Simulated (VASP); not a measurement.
Runs of VASP 6.6.1 on In. The structure is that of space group P6_3/mmc (No. 194), or close to it. The cells are those of the table. This isn't the form of In at room conditions, which is tetragonal.

```csv
cell,k mesh,gap on the mesh (eV),pressure (GPa)
"a = 3.433, b = 3.433, c = 11.149 Å, angles 90.0, 90.0, 120.0°, 4 atoms",14 × 14 × 4,none,0.0
"a = 3.565, b = 3.565, c = 11.579 Å, angles 90.0, 90.0, 120.0°, 4 atoms",12 × 12 × 4,none,-2.6
"a = 3.478, b = 3.478, c = 11.296 Å, angles 90.0, 90.0, 120.0°, 4 atoms",12 × 12 × 4,none,(a)
"a = 3.522, b = 3.522, c = 11.439 Å, angles 90.0, 90.0, 120.0°, 4 atoms",12 × 12 × 4,none,-2.0
```

Alike in all rows: task single point; level revPBE; potentials or basis VASP PAW PBE potentials, release 64 (In_d); no spin polarisation; cutoff (eV) 520; smearing fermi-dirac 0.1 eV.

**Question.** Estimate the missing entries.

**Answer.** (a) -1.1.

Caveats: the PAW data sets were made with another functional, which shifts forces and pressure a little; spin-orbit coupling is left out, which moves the levels of the heavy elements.

A k mesh can miss the band edges, and the runs leave out spin-orbit coupling on In.

A gap of «none» marks levels without a gap at the run's occupations.

Timing: 4 timed runs behind this (revPBE single point; inputs of 4 atoms) took 2.8 to 3.3 min of wall time each, on one MPI rank of AMD EPYC 7R13 (Zen 3). Launch command: `mpirun -np 1 vasp_std > vasp.out`. The hosts were shared with other jobs, which can slow a run.
